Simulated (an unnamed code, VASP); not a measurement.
**Two plane-wave programs on SnO**

INCAR

```
SYSTEM = SnO
PREC = Accurate ; ENCUT = 520
EDIFF = 1E-6 ; ISMEAR = 0
SIGMA = 0.15 ; LREAL = .False.
LASPH = .True. ; NELM = 60
ALGO = Normal ; ISIF = 2
LWAVE = .False. ; LCHARG = .False.
GGA = CA ; NBANDS = 28
```

File KPOINTS:

```
regular mesh
0
Gamma
  10 10 8
  0 0 0
```

The input POSCAR:

```
SnO
1.0
    3.7657594054      0.0000000000      0.0000000000
    0.0000000000      3.7657594054      0.0000000000
    0.0000000000      0.0000000000      4.8890000000
Sn O
2 2
Direct
    0.0000000000      0.5000000000      0.2455950842
    0.5000000000      0.0000000000      0.7544049158
    0.0000000000      0.0000000000      0.0000000000
    0.5000000000      0.5000000000      0.0000000000
```

Input for the unnamed code:

```yaml
crystal:
  lattice:
    - [3.7657594054, 0.0, 0.0]
    - [0.0, 3.7657594054, 0.0]
    - [0.0, 0.0, 4.889]
  atoms:
    - { symbol: Sn, position: [0.0, 0.5, 0.2455950842] }
    - { symbol: Sn, position: [0.5, 0.0, 0.7544049158] }
    - { symbol: O, position: [0.0, 0.0, 0.0] }
    - { symbol: O, position: [0.5, 0.5, 0.0] }
basis:
  ecutwfc: 520.0
kpoints:
  mp_grid: { grid: [10, 10, 8] }
hamiltonian:
  xc: lda
  pseudopotentials: { kind: paw, paw: { folder: soft_1 } }
scf:
  occupations: { method: gaussian, width: 0.15 }
output:
  forces: true
  stress: true
  eigenvalues: true
```

Alike in both runs: task single point; functional LDA; k mesh 10 × 10 × 8; occupations gaussian, width 0.15 eV; no spin polarisation.

|  | VASP | unnamed code |
| --- | --- | --- |
| version | VASP 6.6.1 | unnamed code |
| potentials or method | VASP PAW LDA potentials, release 64 (Sn_d, O), cutoff 520 eV | scalar-relativistic, plane waves, PAW |
| valence electrons in the cell | 40 | 40 |

```tsv
	VASP	unnamed code	unnamed code less VASP
gap on the k mesh at the Fermi level (eV)	none	none	-
pressure (GPa)	-3.7	-4.1	-0.43
traceless stress, the component that is largest in VASP (GPa)	-2.09	-2.12	-0.029
rms of the force components (eV/Å)	0.324	0.376	+0.0520
```

LDA's correlation is that of Perdew and Zunger in VASP and of Perdew and Wang (1992) in the unnamed code. Atom by atom the forces differ by 0.052 eV/Å (rms over components). A gap of «none» marks a metal or a gap that the smearing closes.

Run times:

- unnamed code: 14 s of wall time on 1 thread of an AMD EPYC 7R43 (Zen 3), started by `dft run input.yaml --threads 1 --pin off --max-ram 2048MiB --backend cpu --events-out ev --progress --plain --runs-dir out`.

Each run was timed once on a shared host, so it is rough. A run may also have computed things that aren't shown. The unnamed code was a development build. These times show the scale of the cost.
